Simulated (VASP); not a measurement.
# LiNbO3: single point with PBE

LiNbO3:

```
Li Nb O
1.0
    -5.22300   -3.01550    4.59828
     5.22300   -3.01550    4.59828
     0.00000    6.03100    4.59828
Li Nb O
8 8 24
Direct
  0.25000 0.25000 0.25000
  0.75000 0.75000 0.25000
  0.75000 0.25000 0.75000
  0.25000 0.75000 0.75000
  0.75000 0.75000 0.75000
  0.25000 0.25000 0.75000
  0.25000 0.75000 0.25000
  0.75000 0.25000 0.25000
  0.50000 0.50000 0.50000
  0.00000 0.00000 0.50000
  0.00000 0.50000 0.00000
  0.50000 0.00000 0.00000
  0.00000 0.50000 0.50000
  0.50000 0.00000 0.50000
  0.50000 0.50000 0.00000
  0.00000 0.00000 0.00000
  0.55981 0.44019 0.25000
  0.05981 0.94019 0.25000
  0.05981 0.44019 0.75000
  0.55981 0.94019 0.75000
  0.44019 0.25000 0.55981
  0.94019 0.75000 0.55981
  0.94019 0.25000 0.05981
  0.44019 0.75000 0.05981
  0.44019 0.55981 0.75000
  0.94019 0.05981 0.75000
  0.94019 0.55981 0.25000
  0.44019 0.05981 0.25000
  0.75000 0.44019 0.55981
  0.25000 0.94019 0.55981
  0.25000 0.44019 0.05981
  0.75000 0.94019 0.05981
  0.55981 0.75000 0.44019
  0.05981 0.25000 0.44019
  0.05981 0.75000 0.94019
  0.55981 0.25000 0.94019
  0.25000 0.55981 0.44019
  0.75000 0.05981 0.44019
  0.75000 0.55981 0.94019
  0.25000 0.05981 0.94019
```

```
Program                : VASP 6.6.1
Task                   : single point
Functional             : PBE
Potentials or basis    : VASP PAW PBE potentials, release 64 (Li_sv, Nb_sv, O)
Cutoff                 : 520 eV
k mesh                 : 2 × 2 × 2, shifted
Occupations            : gaussian, width 0.01 eV
Spin                   : no spin polarisation
Dipole correction      : no
Further INCAR settings : LREAL = Auto; ALGO = Normal; EDIFF = 1e-06; NBANDS = 162
```

| Quantity | Value |
| --- | --- |
| Largest force | 0.022 eV/Å |
| Band gap on the k mesh | 3.13 eV |

Forces in eV/Å, atoms in the order of the input:
```
Li   0.000  0.000  0.000
Li   0.000  0.000  0.000
Li   0.000  0.000  0.000
Li   0.000  0.000  0.000
Li   0.000  0.000  0.000
Li   0.000  0.000  0.000
Li   0.000  0.000  0.000
Li   0.000  0.000  0.000
Nb   0.000  0.000  0.000
Nb   0.000  0.000  0.000
Nb   0.000  0.000  0.000
Nb   0.000  0.000  0.000
Nb   0.000  0.000  0.000
Nb   0.000  0.000  0.000
Nb   0.000  0.000  0.000
Nb   0.000  0.000  0.000
O    0.022  0.000  0.000
O    0.022  0.000  0.000
O    0.022  0.000  0.000
O    0.022  0.000  0.000
O   -0.011 -0.019  0.000
O   -0.011 -0.019  0.000
O   -0.011 -0.019  0.000
O   -0.011 -0.019  0.000
O   -0.022  0.000  0.000
O   -0.022  0.000  0.000
O   -0.022  0.000  0.000
O   -0.022  0.000  0.000
O    0.011 -0.019  0.000
O    0.011 -0.019  0.000
O    0.011 -0.019  0.000
O    0.011 -0.019  0.000
O    0.011  0.019  0.000
O    0.011  0.019  0.000
O    0.011  0.019  0.000
O    0.011  0.019  0.000
O   -0.011  0.019  0.000
O   -0.011  0.019  0.000
O   -0.011  0.019  0.000
O   -0.011  0.019  0.000
```

Levels at points of the mesh, in eV from the valence-band top:
| k point | band 132 | band 133 | band 134 | band 135 | band 136 | band 137 | band 138 | band 139 | band 140 | band 141 |
| --- | --- | --- | --- | --- | --- | --- | --- | --- | --- | --- |
| (0.25, 0.25, 0.25) | -0.10 | -0.10 | -0.10 | -0.01 | -0.01 | 3.28 | 3.28 | 3.28 | 3.30 | 3.38 |

Wall time 6 min on 1 thread of Intel(R) Xeon(R) Platinum 8259CL CPU @ 2.50GHz (Skylake/Cascade Lake) (shared host), peak memory 0.46 GiB.

Caveat: a shifted mesh leaves out Γ, where band edges can lie. A k mesh can miss the band edges.
